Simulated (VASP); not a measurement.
Crystal: GaN.

```
Ga N
1.0
     0.00000    2.13524    2.13524
     2.13524    0.00000    2.13524
     2.13524    2.13524    0.00000
Ga N
1 1
Direct
  0.00000 0.00000 0.00000
  0.50000 0.50000 0.50000
```

Program: VASP 6.6.1. Alike in all runs: task single point; cell as given; smearing fermi-dirac 0.05 eV.

Q: Order these runs on this cell by their pressure, lowest first.
A. level LDA; potentials or basis VASP PAW LDA potentials, release 64 (Ga_d, N_h); spin non-collinear, zero start, SOC; k mesh 8 × 8 × 8; cutoff (eV) 1330
B. level r2SCAN; potentials or basis VASP PAW PBE potentials, release 64 (Ga_d, N_h); spin off; k mesh 11 × 11 × 11; cutoff (eV) 1460
C. level PBE0; potentials or basis VASP PAW PBE potentials, release 64 (Ga_d, N); spin non-collinear, zero start, SOC; k mesh 5 × 5 × 5; cutoff (eV) 520; grid for exact exchange (PRECFOCK) Normal; share of exact exchange 0.25

A: A (-12.6 GPa), C (-9.5 GPa), B (-7.6 GPa).

Caveats: some runs use coarse meshes; the PAW data sets were made with another functional, which shifts forces and pressure a little (at least some runs); the cell stands under tension (at least some runs).

Cost: 3 timed runs behind this (inputs of 2 atoms) took 1.9 to 54 min of wall time each, on one MPI rank of Intel Xeon Platinum 8259CL (Skylake/Cascade Lake) or Intel Xeon Platinum 8488C (Sapphire Rapids). The hosts were shared with other jobs, which can slow a run.
